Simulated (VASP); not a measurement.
# Ca3Zr2N (P4/mmm) in VASP: a series of runs, part 2 of 3

VASP 6.6.1.

### 4 Relaxation of cell and atoms, PBE

Contents of INCAR:

```
SYSTEM = Ca3Zr2N
PREC = Accurate ; ENCUT = 600
EDIFF = 1E-7 ; ISMEAR = 0
SIGMA = 0.1 ; LREAL = .False.
LASPH = .True. ; NELM = 60
ALGO = Normal ; ISIF = 3
LWAVE = .False. ; LCHARG = .False.
GGA = PE ; IBRION = 2
NSW = 90 ; EDIFFG = -0.04
```

Contents of KPOINTS:

```
regular mesh
0
Gamma
  6 6 2
  0 0 0
```

Contents of POSCAR:

```
Ca3Zr2N
1.0
    3.3231093800      0.0000000000      0.0000000000
    0.0000000000      3.3231093800      0.0000000000
    0.0000000000      0.0000000000     10.0611632700
Ca Zr N
3 2 1
Direct
    0.0000000000      0.0000000000      0.8390681100
    0.0000000000      0.0000000000      0.1609318900
    0.0000000000      0.0000000000      0.5000000000
    0.5000000000      0.5000000000      0.3248246900
    0.5000000000      0.5000000000      0.6751753100
    0.5000000000      0.5000000000      0.0000000000
```

Potentials or basis: VASP PAW PBE potentials, release 64 (Ca_sv, Zr_sv, N).

Started as:

```bash
$ cat potpaw_PBE.64/Ca_sv/POTCAR potpaw_PBE.64/Zr_sv/POTCAR potpaw_PBE.64/N/POTCAR > POTCAR
$ mpirun -np 1 vasp_std > vasp.out
```

OUTCAR:

```text
SYSTEM = Ca3Zr2N
   PREC = Accurate
   ENCUT = 600
   EDIFF = 1E-7
   ISMEAR = 0
   LREAL = .False.
   LASPH = .True.
   NELM = 60
   ISIF = 3
   GGA = PE
   IBRION = 2
   NSW = 90
   EDIFFG = -0.04

 ion  position               nearest neighbor table
   1  0.000  0.000  0.839-   5 2.87   5 2.87   5 2.87   5 2.87
   2  0.000  0.000  0.161-   4 2.87   4 2.87   4 2.87   4 2.87
   3  0.000  0.000  0.500-   4 2.94   5 2.94   4 2.94   5 2.94   4 2.94   5 2.94   4 2.94   5 2.94

   4  0.500  0.500  0.325-   2 2.87   2 2.87   2 2.87   2 2.87   3 2.94   3 2.94   3 2.94   3 2.94
                             5 3.52
   5  0.500  0.500  0.675-   1 2.87   1 2.87   1 2.87   1 2.87   3 2.94   3 2.94   3 2.94   3 2.94
                             4 3.52
   6  0.500  0.500  0.000-

  LATTYP: Found a simple tetragonal cell.
 ALAT       =     3.3231093800
 C/A-ratio  =     3.0276353016

  Lattice vectors:

 A1 = (   3.3231093800,   0.0000000000,   0.0000000000)
 A2 = (   0.0000000000,   3.3231093800,   0.0000000000)
 A3 = (   0.0000000000,   0.0000000000,  10.0611632700)

Analysis of symmetry for initial positions (statically):
=====================================================================
 Subroutine PRICEL returns:
 Original cell was already a primitive cell.

 Routine SETGRP: Setting up the symmetry group for a
 simple tetragonal supercell.

 Subroutine GETGRP returns: Found 16 space group operations
 (whereof 16 operations were pure point group operations)
 out of a pool of 16 trial point group operations.

The static configuration has the point symmetry D_4h.

Analysis of symmetry for dynamics (positions and initial velocities):
=====================================================================
 Subroutine PRICEL returns:
 Original cell was already a primitive cell.

 Routine SETGRP: Setting up the symmetry group for a
 simple tetragonal supercell.

 Subroutine GETGRP returns: Found 16 space group operations
 (whereof 16 operations were pure point group operations)
 out of a pool of 16 trial point group operations.

[... 138 lines left out ...]
  volume of cell :      111.11
 maximum number of plane-waves:      3744
 NGX is ok and might be reduce to    28

--------------------------------------- Ionic step        1  -------------------------------------------

 number of electron      58.9999993 magnetization

 Free energy of the ion-electron system (eV)
  ---------------------------------------------------
  ext. energy  EPLUGINS =         0.00000000
  ---------------------------------------------------
  free energy    TOTEN  =       -24.24449909 eV

  energy without entropy =      -24.18327245  energy(sigma->0) =      -24.21388577

------------------------ aborting loop because EDIFF is reached ----------------------------------------

  FORCE on cell =-STRESS in cart. coord.  units (eV):
  Direction    XX          YY          ZZ          XY          YZ          ZX
  --------------------------------------------------------------------------------------
  -------------------------------------------------------------------------------------
  Total       14.1417343     14.1417343     12.9758599      0.0000000      0.0000000      0.0000000
  in kB      203.9274953    203.9274953    187.1152825      0.0000000      0.0000000      0.0000000
  external PRESSURE =     198.3234244 kB  Pullay stress =       0.0000000 kB
[... 101 lines left out ...]
  FREE ENERGIE OF THE ION-ELECTRON SYSTEM (eV)
  ---------------------------------------------------
  free  energy   TOTEN  =       -27.7717679448 eV

  energy  without entropy=      -27.7176815968  energy(sigma->0) =      -27.74472477

 E-fermi :   5.1969     XC(G=0): -10.0026

 val. band max:        5.1758524523   @ k =   0.3333   0.1667   0.5000
 cond. band min:       5.2260042154   @ k =   0.5000   0.1667   0.5000
 fundamental gap:      0.0501517631
 Fermi energy:         5.1969465541

 k-point     1 :       0.0000    0.0000    0.0000
  band No.  band energies     occupation
      1     -43.4356      2.00000
      2     -43.4355      2.00000
      3     -35.1832      2.00000
      4     -34.8929      2.00000
      5     -34.8149      2.00000
      6     -21.5484      2.00000
[... 749 lines left out ...]
     34       8.2533      0.00000
     35       8.9962      0.00000

[... ionic steps 4 to 22 ...]

--------------------------------------- Ionic step       23  -------------------------------------------

 number of electron      58.9999991 magnetization

------------------------ aborting loop because EDIFF is reached ----------------------------------------
[... 75 lines left out ...]
--------------------------------------- Ionic step       25  -------------------------------------------

 number of electron      59.0000000 magnetization

 Free energy of the ion-electron system (eV)
  ---------------------------------------------------
  ext. energy  EPLUGINS =         0.00000000
  ---------------------------------------------------
  free energy    TOTEN  =       -30.23752807 eV

  energy without entropy =      -30.19464953  energy(sigma->0) =      -30.21608880

 E-fermi :   5.0102     XC(G=0):  -9.9150

 val. band max:        5.0017896851   @ k =   0.1667   0.0000   0.0000
 cond. band min:       5.0128118687   @ k =   0.3333   0.1667   0.5000
 fundamental gap:      0.0110221836
 Fermi energy:         5.0101723880

 k-point     1 :       0.0000    0.0000    0.0000
  band No.  band energies     occupation
      1     -43.8129      2.00000
      2     -43.8128      2.00000
      3     -35.4489      2.00000
      4     -35.2973      2.00000
      5     -35.0866      2.00000
      6     -21.9121      2.00000
[... 782 lines left out ...]
  FREE ENERGIE OF THE ION-ELECTRON SYSTEM (eV)
  ---------------------------------------------------
  free  energy   TOTEN  =       -30.2375280669 eV

  energy  without entropy=      -30.1946495310  energy(sigma->0) =      -30.21608880

 reached required accuracy - stopping structural energy minimisation
```

OSZICAR:

```text
N       E                     dE             d eps       ncg     rms          rms(c)
DAV:   1     0.734555014577E+03    0.73456E+03   -0.33143E+04  1400   0.189E+03
DAV:   2     0.419590783377E+02   -0.69260E+03   -0.68473E+03  1429   0.547E+02
DAV:   3    -0.209913647872E+02   -0.62950E+02   -0.61111E+02  2312   0.129E+02
DAV:   4    -0.269009664870E+02   -0.59096E+01   -0.57472E+01  2061   0.320E+01
[... 403 lines left out ...]
DAV:   6    -0.302375168351E+02   -0.14110E-04   -0.17791E-04  2010   0.535E-02    0.303E-02
DAV:   7    -0.302375273783E+02   -0.10543E-04   -0.89145E-05  1808   0.318E-02    0.212E-02
DAV:   8    -0.302375268794E+02    0.49896E-06   -0.32807E-05  1792   0.202E-02    0.469E-03
DAV:   9    -0.302375279966E+02   -0.11172E-05   -0.20170E-06  1803   0.636E-03    0.325E-03
DAV:  10    -0.302375280669E+02   -0.70308E-07   -0.16737E-07  1082   0.199E-03
  25 F= -.30237528E+02 E0= -.30216089E+02  d E =-.446899E-02
```

CONTCAR:

```text
Ca3Zr2N
   1.00000000000000
     3.1085368140982590    0.0000000000000000    0.0000000000000000
     0.0000000000000000    3.1085368140982590    0.0000000000000000
     0.0000000000000000    0.0000000000000000   14.2507795712118135
  Ca              Zr              N
     3     2     1
Direct
     0.0000000000000000    0.0000000000000000    0.9082460631514711
     0.0000000000000000    0.0000000000000000    0.0917539368485288
     0.0000000000000000    1.0000000000000000    0.5000000000000000
     0.5000000000000000    0.5000000000000000    0.3108115988323514
     0.5000000000000000    0.5000000000000000    0.6891884011676488
     0.5000000000000000    0.5000000000000000    0.0000000000000000

  0.00000000E+00  0.00000000E+00  0.00000000E+00
  0.00000000E+00  0.00000000E+00  0.00000000E+00
  0.00000000E+00  0.00000000E+00  0.00000000E+00
  0.00000000E+00  0.00000000E+00  0.00000000E+00
  0.00000000E+00  0.00000000E+00  0.00000000E+00
  0.00000000E+00  0.00000000E+00  0.00000000E+00
```

Wall time 38 min (1 thread of Oxide Virtual Turin-like, shared host); peak memory 0.27 GiB.

What came out:

| Item | Value |
| --- | --- |
| Free energy | -30.2375 eV |
| Relaxed volume | 22.95 Å³/atom |
| Relaxed cell | a = 3.109 Å, b = 3.109 Å, c = 14.251 Å, α = 90.00°, β = 90.00°, γ = 90.00° |
| Space group after relaxing (to 0.1 Å) | P4/mmm (No. 123) |
| Pressure after relaxing | 0.1 GPa |
| Largest force after relaxing | 0.035 eV/Å |
| Band gap on the k mesh | zero (an odd number of electrons rules out a gap without spin polarisation) |

Forces in eV/Å, atoms in the order of the input:
```
Ca   0.000  0.000 -0.035
Ca   0.000  0.000  0.035
Ca   0.000  0.000  0.000
Zr   0.000  0.000 -0.008
Zr   0.000  0.000  0.008
N    0.000  0.000  0.000
```

Final structure:
```xyz
6
Lattice="3.1085 0.0000 0.0000 0.0000 3.1085 0.0000 0.0000 0.0000 14.2508" Properties=species:S:1:pos:R:3 pbc="T T T"
Ca    0.0000    0.0000   12.9432
Ca    0.0000    0.0000    1.3076
Ca    0.0000    3.1085    7.1254
Zr    1.5543    1.5543    4.4293
Zr    1.5543    1.5543    9.8215
N     1.5543    1.5543    0.0000
```

Levels at points of the mesh, in eV from the Fermi level:
```tsv
k point	band 26	band 27	band 28	band 29	band 30	band 31	band 32	band 33	band 34	band 35
(0.00, 0.00, 0.00)	-0.98	-0.96	-0.89	-0.06	-0.05	-0.05	0.64	1.85	1.95	2.24
(0.50, 0.00, 0.00)	-1.01	-0.93	-0.16	0.08	0.21	0.34	0.82	0.98	1.23	2.25
(0.50, 0.50, 0.00)	-1.77	-0.76	-0.43	-0.43	0.01	0.01	1.98	2.06	2.46	2.46
(0.00, 0.00, 0.50)	-0.95	-0.91	-0.89	-0.09	-0.06	-0.06	0.56	1.89	1.90	2.31
(0.50, 0.00, 0.50)	-0.92	-0.90	-0.16	0.12	0.18	0.22	0.87	0.88	1.36	2.25
(0.50, 0.50, 0.50)	-1.78	-0.73	-0.41	-0.41	-0.01	-0.01	1.47	2.49	2.49	3.35
```

Caveat: the volume moved by over 15 % at a fixed basis, so the end points are rough.

(Part 2 of 3 ends here.)

The gap in the log of VASP goes by the Fermi energy; the results here count the filled bands.